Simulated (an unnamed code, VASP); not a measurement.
# Two plane-wave programs on Ru

The input INCAR:

```
SYSTEM = Ru
ALGO = Normal ; DIPOL = 0.5 0.5 0.439
EDIFF = 1E-6 ; ENCUT = 520
GGA = PE ; IDIPOL = 3
ISIF = 2 ; ISMEAR = 0
IVDW = 12 ; LASPH = .True.
LCHARG = .False. ; LDIPOL = .True.
LREAL = Auto ; LWAVE = .False.
NBANDS = 126 ; NELM = 60
PREC = Accurate ; SIGMA = 0.1
```

File KPOINTS:

```
k-points
0
Gamma
  4 4 1
  0 0 0
```

Contents of POSCAR:

```
Ru
1.0
    5.3951895500      0.0000000000      0.0000000000
   -2.6975947750      4.6723712085      0.0000000000
    0.0000000000      0.0000000000     25.4987269957
Ru
16
Direct
    0.3333333333      0.1666666667      0.3137411527
    0.3333333333      0.6666666667      0.3137411527
    0.8333333333      0.1666666667      0.3137411527
    0.8333333333      0.6666666667      0.3137411527
    0.1666666667      0.3333333333      0.3973888187
    0.1666666667      0.8333333333      0.3973888187
    0.6666666667      0.3333333333      0.3973888187
    0.6666666667      0.8333333333      0.3973888187
    0.3338098382      0.1661901618      0.4816932676
    0.3338098382      0.6676196765      0.4816932676
    0.8323803235      0.1661901618      0.4816932676
    0.8333333333      0.6666666667      0.4804062228
    0.1666666667      0.3333333333      0.5668487539
    0.1688173029      0.8344086515      0.5620256417
    0.6655913485      0.3311826971      0.5620256417
    0.6655913485      0.8344086515      0.5620256417
```

Input for the unnamed code:

```yaml
crystal:
  lattice:
    - [5.39518955, 0.0, 0.0]
    - [-2.697594775, 4.6723712085, 0.0]
    - [0.0, 0.0, 25.4987269957]
  atoms:
    - { symbol: Ru, position: [0.3333333333, 0.1666666667, 0.3137411527] }
    - { symbol: Ru, position: [0.3333333333, 0.6666666667, 0.3137411527] }
    - { symbol: Ru, position: [0.8333333333, 0.1666666667, 0.3137411527] }
    - { symbol: Ru, position: [0.8333333333, 0.6666666667, 0.3137411527] }
    - { symbol: Ru, position: [0.1666666667, 0.3333333333, 0.3973888187] }
    - { symbol: Ru, position: [0.1666666667, 0.8333333333, 0.3973888187] }
    - { symbol: Ru, position: [0.6666666667, 0.3333333333, 0.3973888187] }
    - { symbol: Ru, position: [0.6666666667, 0.8333333333, 0.3973888187] }
    - { symbol: Ru, position: [0.3338098382, 0.1661901618, 0.4816932676] }
    - { symbol: Ru, position: [0.3338098382, 0.6676196765, 0.4816932676] }
    - { symbol: Ru, position: [0.8323803235, 0.1661901618, 0.4816932676] }
    - { symbol: Ru, position: [0.8333333333, 0.6666666667, 0.4804062228] }
    - { symbol: Ru, position: [0.1666666667, 0.3333333333, 0.5668487539] }
    - { symbol: Ru, position: [0.1688173029, 0.8344086515, 0.5620256417] }
    - { symbol: Ru, position: [0.6655913485, 0.3311826971, 0.5620256417] }
    - { symbol: Ru, position: [0.6655913485, 0.8344086515, 0.5620256417] }
basis:
  ecutwfc: 420
kpoints:
  mp_grid: { grid: [4, 4, 1] }
hamiltonian:
  xc: pbe
  dispersion: d3bj
scf:
  occupations: { method: gaussian, width: 0.1 }
output:
  forces: true
  eigenvalues: true
  write_density: true
  volumetric_format: npy
efield:
  axis: 3
  dipole_correction: true
  ramp_width: 0.04
```

Alike in both runs: task single point; functional PBE; dispersion D3(BJ); k mesh 4 × 4 × 1; occupations gaussian, width 0.1 eV; no spin polarisation.

```csv
,VASP,unnamed code
version,VASP 6.6.1,unnamed code
potentials or method,"VASP PAW PBE potentials, release 64 (Ru_pv)","scalar-relativistic, plane waves, PAW"
plane-wave cutoff (eV),520,420
valence electrons in the cell,224,256
```

```csv
,VASP,unnamed code,unnamed code less VASP
gap on the k mesh at the Fermi level (eV),none,none,-
rms of the force components (eV/Å),0.326,0.326,+0.0007
```

Atom by atom the forces differ by 0.005 eV/Å (rms over components). A gap of «none» marks a metal or a gap that the smearing closes. VASP's potentials hold 224 valence electrons a cell and the unnamed code's 256, so a difference there can come from the potentials and not from the codes.

Run times:

- unnamed code: 9.8 s of wall time on 4 threads of an Intel Xeon Platinum 8488C (Sapphire Rapids), started by `dft run input.yaml --threads 4 --pin off --max-ram 10240MiB --backend cpu --events-out ev --progress --plain --runs-dir out`.

Each time is that of a single run on a shared host, so it is rough. A time includes anything else that the run computed. The unnamed code was a development build. These times show the scale of the cost.
